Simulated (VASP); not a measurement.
# GaSi2S2 (P-6m2) in VASP: relaxation of cell and atoms with PBE

Aim: the relaxation of cell and atoms of GaSi2S2 with PBE.

Everything below comes from runs of VASP 6.6.1. Logs are shortened: lines on timing, memory, paths and dates and some standing lists are left out, and cuts for length are marked.

### 1 The cell of the first run

It takes space group P-6m2 (No. 187, hexagonal). Conventional cell: a = 4.166 Å, b = 4.166 Å, c = 7.866 Å, α = 90.00°, β = 90.00°, γ = 120.00°. Within 3.4 Å of Ga (site symmetry -6m2) lie 6 Si at 2.56 Å and 6 S at 2.92 Å. Within 2.4 Å of Si (site symmetry 3m) lie 1 Si at 1.78 Å. S (site symmetry 3m) has 6 Si at 2.53 to 3.51 Å and 3 Ga at 2.92 Å and 1 S at 3.33 Å within 3.6 Å.

The cell was generated, and may not be a known phase.

### 2 Relaxation of cell and atoms, PBE

Contents of INCAR:

```
SYSTEM = GaSi2S2
PREC = Accurate
ENCUT = 500
EDIFF = 1E-7
ISMEAR = 0
SIGMA = 0.2
LREAL = .False.
LASPH = .True.
NELM = 120
ALGO = Normal
ISIF = 3
LWAVE = .False.
LCHARG = .False.
GGA = PE
IBRION = 2
NSW = 36
EDIFFG = -0.08
GGA_COMPAT = .False.
NELMIN = 4
```

Contents of KPOINTS:

```
Automatic mesh
0
Gamma
  5 5 2
  0 0 0
```

Contents of POSCAR:

```
GaSi2S2
1.0
    4.1664402700      0.0000000000      0.0000000000
   -2.0832201400      3.6082431200      0.0000000000
    0.0000000000      0.0000000000      7.8659350300
Ga Si S
1 2 2
Direct
    0.0000000000      0.0000000000      0.0000000000
    0.3333333300      0.6666666700      0.8870061500
    0.3333333300      0.6666666700      0.1129938500
    0.6666666700      0.3333333300      0.7885498000
    0.6666666700      0.3333333300      0.2114502000
```

Potentials or basis: VASP PAW PBE potentials, release 64 (Ga_d, Si, S).

Launch:

```
cat potpaw_PBE.64/Ga_d/POTCAR potpaw_PBE.64/Si/POTCAR potpaw_PBE.64/S/POTCAR > POTCAR
mpirun -np 1 vasp_std > vasp.out
```

OUTCAR:

```text
SYSTEM = GaSi2S2
   PREC = Accurate
   ENCUT = 500
   EDIFF = 1E-7
   ISMEAR = 0
   LREAL = .False.
   LASPH = .True.
   NELM = 120
   ISIF = 3
   GGA = PE
   IBRION = 2
   NSW = 36
   EDIFFG = -0.08
   NELMIN = 4

 ion  position               nearest neighbor table
   1  0.000  0.000  0.000-   2 2.56   3 2.56   2 2.56   3 2.56   2 2.56   3 2.56
   2  0.333  0.667  0.887-   3 1.78   4 2.53   4 2.53   4 2.53   1 2.56   1 2.56   1 2.56
   3  0.333  0.667  0.113-   2 1.78   5 2.53   5 2.53   5 2.53   1 2.56   1 2.56   1 2.56
   4  0.667  0.333  0.789-   2 2.53   2 2.53   2 2.53
   5  0.667  0.333  0.211-   3 2.53   3 2.53   3 2.53

  LATTYP: Found a hexagonal cell.
 ALAT       =     4.1664402700
 C/A-ratio  =     1.8879269881

  Lattice vectors:

 A1 = (   4.1664402700,   0.0000000000,   0.0000000000)
 A2 = (  -2.0832201400,   3.6082431200,   0.0000000000)
 A3 = (   0.0000000000,   0.0000000000,   7.8659350300)

Analysis of symmetry for initial positions (statically):
=====================================================================
 Subroutine PRICEL returns:
 Original cell was already a primitive cell.

 Routine SETGRP: Setting up the symmetry group for a
 hexagonal supercell.

 Subroutine GETGRP returns: Found 12 space group operations
 (whereof 12 operations were pure point group operations)
 out of a pool of 24 trial point group operations.

The static configuration has the point symmetry D_3h.

Analysis of symmetry for dynamics (positions and initial velocities):
=====================================================================
 Subroutine PRICEL returns:
 Original cell was already a primitive cell.

 Routine SETGRP: Setting up the symmetry group for a
 hexagonal supercell.

 Subroutine GETGRP returns: Found 12 space group operations
 (whereof 12 operations were pure point group operations)
 out of a pool of 24 trial point group operations.

The dynamic configuration has the point symmetry D_3h.

 Subroutine INISYM returns: Found 12 space group operations
 (whereof 12 operations are pure point group operations),
 and found     1 'primitive' translations

----------------------------------------------------------------------------------------

                                     Primitive cell

  volume of cell :     118.2528

  direct lattice vectors                    reciprocal lattice vectors
     4.166440270  0.000000000  0.000000000     0.240013041  0.138571594  0.000000000
    -2.083220140  3.608243120  0.000000000     0.000000000  0.277143188  0.000000000
     0.000000000  0.000000000  7.865935030     0.000000000  0.000000000  0.127130468

  length of vectors
     4.166440270  4.166440275  7.865935030     0.277143188  0.277143188  0.127130468

  position of ions in fractional coordinates (direct lattice)
     0.000000000  0.000000000  0.000000000
     0.333333330  0.666666670  0.887006150
     0.333333330  0.666666670  0.112993850
     0.666666670  0.333333330  0.788549800
     0.666666670  0.333333330  0.211450200

  ion indices of the primitive-cell ions
   primitive index   ion index
                 1           1
                 2           2
                 3           3
                 4           4
                 5           5

----------------------------------------------------------------------------------------

 KPOINTS: Automatic mesh

Automatic generation of k-mesh.
 Grid dimensions read from file:
 generate k-points for:    5    5    2

 Generating k-lattice:

  Cartesian coordinates                     Fractional coordinates (reciprocal lattice)
     0.048002608  0.027714319  0.000000000     0.200000000  0.000000000  0.000000000
     0.000000000  0.055428638  0.000000000     0.000000000  0.200000000  0.000000000
     0.000000000  0.000000000  0.063565234     0.000000000  0.000000000  0.500000000

  Length of vectors
     0.055428638  0.055428638  0.063565234

  Shift w.r.t. Gamma in fractional coordinates (k-lattice)
     0.000000000  0.000000000  0.000000000

 Subroutine IBZKPT returns following result:
 ===========================================

 Found     10 irreducible k-points:

 Following reciprocal coordinates:
            Coordinates               Weight
  0.000000  0.000000  0.000000      1.000000
  0.200000 -0.000000  0.000000      6.000000
  0.400000 -0.000000  0.000000      6.000000
  0.200000  0.200000  0.000000      6.000000
  0.400000  0.200000  0.000000      6.000000
  0.000000  0.000000  0.500000      1.000000
  0.200000 -0.000000  0.500000      6.000000
  0.400000 -0.000000  0.500000      6.000000
  0.200000  0.200000  0.500000      6.000000
  0.400000  0.200000  0.500000      6.000000
   k-points           NKPTS =     10   k-points in BZ     NKDIM =     10   number of bands    NBANDS=     20
   number of dos      NEDOS =    301   number of ions     NIONS =      5
   total plane-waves  NPLWV =  54000
   dimension x,y,z NGX =    30 NGY =   30 NGZ =   60
   dimension x,y,z NGXF=    60 NGYF=   60 NGZF=  120
   ions per type =               1   2   2
   NGX,Y,Z   is equivalent  to a cutoff of  11.97, 11.97, 12.68 a.u.
   NGXF,Y,Z  is equivalent  to a cutoff of  23.94, 23.94, 25.36 a.u.
 SYSTEM =  GaSi2S2
   PREC   = accura    normal or accurate (medium, high low for compatibility)
   ISTART =      0    job   : 0-new  1-cont  2-samecut
   ICHARG =      2    charge: 1-file 2-atom 10-const
   ISPIN  =      1    spin polarized calculation?
   LNONCOLLINEAR =      F non collinear calculations
   LSORBIT =      F    spin-orbit coupling
   LASPH  =      T    aspherical Exc in radial PAW
   ENCUT  =  500.0 eV  36.75 Ry    6.06 a.u.   7.60  7.60 14.34*2*pi/ulx,y,z
   NELM   =    120;   NELMIN=  4; NELMDL= -5     # of ELM steps
   EDIFF  = 0.1E-06   stopping-criterion for ELM
   LREAL  =      F    real-space projection
   EDIFFG = -.8E-01   stopping-criterion for IOM
   NSW    =     36    number of steps for IOM
   IBRION =      2    ionic relax: 0-MD 1-quasi-New 2-CG
   NFREE  =      1    steps in history (QN), initial steepest desc. (CG)
   ISIF   =      3    stress and relaxation
   ISYM   =      2    0-nonsym 1-usesym 2-fastsym
   POTIM  = 0.5000    time-step for ionic-motion
   TEBEG  =    0.0;   TEEND  =   0.0 temperature during run
   PSTRESS=    0.0 pullay stress
   NELECT =      33.0000    total number of electrons
   NUPDOWN=      -1.0000    fix difference up-down
   EMIN   =  10.00;   EMAX   =-10.00  energy-range for DOS
   EFERMI =   0.00;   METHOD = LEGACY
   ISMEAR =     0;   SIGMA  =   0.20  broadening in eV -4-tet -1-fermi 0-gaus
   EFERMI_NEDOS =   21; number of points for ismear=-14 and -15
   IALGO  =     38    algorithm
   IMIX   =      4    mixing-type and parameters
     AMIX     =   0.40;   BMIX     =  1.00
     AMIX_MAG =   1.60;   BMIX_MAG =  1.00
  volume/ion in A,a.u.               =      23.65       159.60
  Fermi-wavevector in a.u.,A,eV,Ry     =   1.069816  2.021659 15.571950  1.144506
  Thomas-Fermi vector in A             =   2.205507
   LORBIT       =      0    0 simple, 1 ext, 2 COOP (PROOUT), +10 PAW based schemes
   GGA     = PE    functional components
   LHFCALC =     F    Hartree Fock is set to
   AEXX    =    0.0000 exact exchange contribution
   IVDW    =     0    specifies the selected vdW correction
   LEPSILON=     F    determine dielectric tensor
   LRPA    =     F    only Hartree local field effects (RPA)
 conjugate gradient relaxation of ions
 non-spin polarized calculation
 Gauss-broadening in eV      SIGMA  =   0.20
  energy-cutoff  :      500.00
  volume of cell :      118.25
 maximum number of plane-waves:      3028
 NGX is ok and might be reduce to    30

--------------------------------------- Ionic step        1  -------------------------------------------

 number of electron      33.0000004 magnetization

 Free energy of the ion-electron system (eV)
  ---------------------------------------------------
  ext. energy  EPLUGINS =         0.00000000
  ---------------------------------------------------
  free energy    TOTEN  =       -17.49981866 eV

  energy without entropy =      -17.47090659  energy(sigma->0) =      -17.48536263

------------------------ aborting loop because EDIFF is reached ----------------------------------------

  FORCE on cell =-STRESS in cart. coord.  units (eV):
  Direction    XX          YY          ZZ          XY          YZ          ZX
  --------------------------------------------------------------------------------------
  -------------------------------------------------------------------------------------
  Total       -1.4182987     -1.4182988     30.8225010      0.0000000      0.0000000     -0.0000000
  in kB      -19.2161772    -19.2161772    417.6064050      0.0000000      0.0000000     -0.0000000
  external PRESSURE =     126.3913502 kB  Pullay stress =       0.0000000 kB
[... 98 lines left out ...]
  FREE ENERGIE OF THE ION-ELECTRON SYSTEM (eV)
  ---------------------------------------------------
  free  energy   TOTEN  =       -19.7402230794 eV

  energy  without entropy=      -19.6731644158  energy(sigma->0) =      -19.70669375

[... ionic steps 4 to 8 ...]

--------------------------------------- Ionic step        9  -------------------------------------------

 number of electron      32.9999999 magnetization

------------------------ aborting loop because EDIFF is reached ----------------------------------------

  FORCE on cell =-STRESS in cart. coord.  units (eV):
  Direction    XX          YY          ZZ          XY          YZ          ZX
  --------------------------------------------------------------------------------------
  -------------------------------------------------------------------------------------
  Total        0.5282631      0.5282631      0.4502908     -0.0000000      0.0000000      0.0000000
  in kB        6.8067421      6.8067421      5.8020587     -0.0000000      0.0000000      0.0000000
  external PRESSURE =       6.4718476 kB  Pullay stress =       0.0000000 kB
[... 63 lines left out ...]
  energy  without entropy=      -20.6847089299  energy(sigma->0) =      -20.73443588

--------------------------------------- Ionic step       11  -------------------------------------------

 number of electron      32.9999996 magnetization

 Free energy of the ion-electron system (eV)
  ---------------------------------------------------
  ext. energy  EPLUGINS =         0.00000000
  ---------------------------------------------------
  free energy    TOTEN  =       -20.78883042 eV

  energy without entropy =      -20.68953055  energy(sigma->0) =      -20.73918049

 E-fermi :   3.4144     XC(G=0):  -8.1810

 val. band max:        3.4134369438   @ k =   0.2000   0.2000   0.5000
 cond. band min:       3.4267727518   @ k =   0.2000  -0.0000   0.5000
 fundamental gap:      0.0133358080
 Fermi energy:         3.4144090138

 k-point     1 :       0.0000    0.0000    0.0000
  band No.  band energies     occupation
      1     -11.5368      2.00000
      2     -11.5023      2.00000
      3     -11.5023      2.00000
      4     -11.4635      2.00000
      5     -11.4635      2.00000
      6     -11.2807      2.00000
[... 12 lines left out ...]
     19       3.3926      1.12271
[... 238 lines left out ...]
  FREE ENERGIE OF THE ION-ELECTRON SYSTEM (eV)
  ---------------------------------------------------
  free  energy   TOTEN  =       -20.7888304224 eV

  energy  without entropy=      -20.6895305505  energy(sigma->0) =      -20.73918049

 reached required accuracy - stopping structural energy minimisation
```

Run time: 4.6 min. Hardware: 1 thread of Intel Xeon 8481C, shared host; peak memory 0.24 GiB.

What came out:

```yaml
Free_energy: -20.7888 eV
Relaxed_volume: 25.18 Å³/atom
Relaxed_cell: a = 4.174 Å, b = 4.174 Å, c = 8.347 Å, α = 90.00°, β = 90.00°, γ = 120.00°
Space_group_after_relaxing_to_0.1_Å: P-6m2 (No. 187)
Energy_gained_by_relaxing: 657.8 meV/atom
Ionic_steps: 11
Pressure_after_relaxing: 0.0 GPa
Largest_force_after_relaxing: 0.079 eV/Å
Band_gap_on_the_k_mesh: zero (an odd number of electrons rules out a gap without spin polarisation)
```

Forces in eV/Å, atoms in the order of the input:
```
Ga   0.000  0.000  0.000
Si   0.000  0.000  0.048
Si   0.000  0.000 -0.048
S    0.000  0.000 -0.079
S    0.000  0.000  0.079
```

Step by step:
| step | energy change (eV) | largest force (eV/Å) | pressure (GPa) | volume (Å³) |
| --- | --- | --- | --- | --- |
| 1 | 0.0000 | 15.7005 | 12.64 | 118.25 |
| 2 | -2.1778 | 0.5337 | 0.84 | 149.25 |
| 3 | -2.2404 | 0.5314 | 0.85 | 147.89 |
| 4 | -2.2971 | 0.5179 | 0.87 | 146.62 |
| 5 | -3.0096 | 0.5229 | 0.84 | 132.63 |
| 6 | -3.2751 | 0.2953 | 0.38 | 125.49 |
| 7 | -3.1771 | 1.2594 | 1.82 | 121.88 |
| 8 | -3.2820 | 0.1890 | 0.49 | 124.92 |
| 9 | -3.2842 | 0.1626 | 0.65 | 124.34 |
| 10 | -3.2843 | 0.1549 | 0.61 | 124.46 |
| 11 | -3.2890 | 0.0786 | 0.04 | 125.92 |

Final structure:
```yaml
crystal:
  lattice:
    - [4.17359, 0.00000, 0.00000]
    - [-2.08679, 3.61443, 0.00000]
    - [0.00000, 0.00000, 8.34747]
  atoms:
    - { symbol: Ga, position: [0.00000, 0.00000, 0.00000] }
    - { symbol: Si, position: [0.33333, 0.66667, 0.85409] }
    - { symbol: Si, position: [0.33333, 0.66667, 0.14591] }
    - { symbol: S, position: [0.66667, 0.33333, 0.78597] }
    - { symbol: S, position: [0.66667, 0.33333, 0.21403] }
```

Levels at points of the mesh, in eV from the Fermi level:
```csv
k point,band 14,band 15,band 16,band 17,band 18,band 19
"(0.00, 0.00, 0.00)",-3.33,-2.12,-1.37,-1.37,-0.51,-0.02
"(0.00, 0.00, 0.50)",-3.20,-2.38,-1.37,-1.37,-0.41,0.02
```

Caveat: the k points lie up to 0.38 Å⁻¹ apart in the final cell, too coarse for converged energies and pressures of a metal; this functional lacks dispersion, which binds layers or chains, so the pressure and a relaxed spacing across them are unreliable; an odd number of electrons without spin polarisation forces a metal; a magnetic or distorted state may lie lower; the relaxation stopped at a loose force limit of 0.08 eV/Å, so its end isn't a converged minimum.
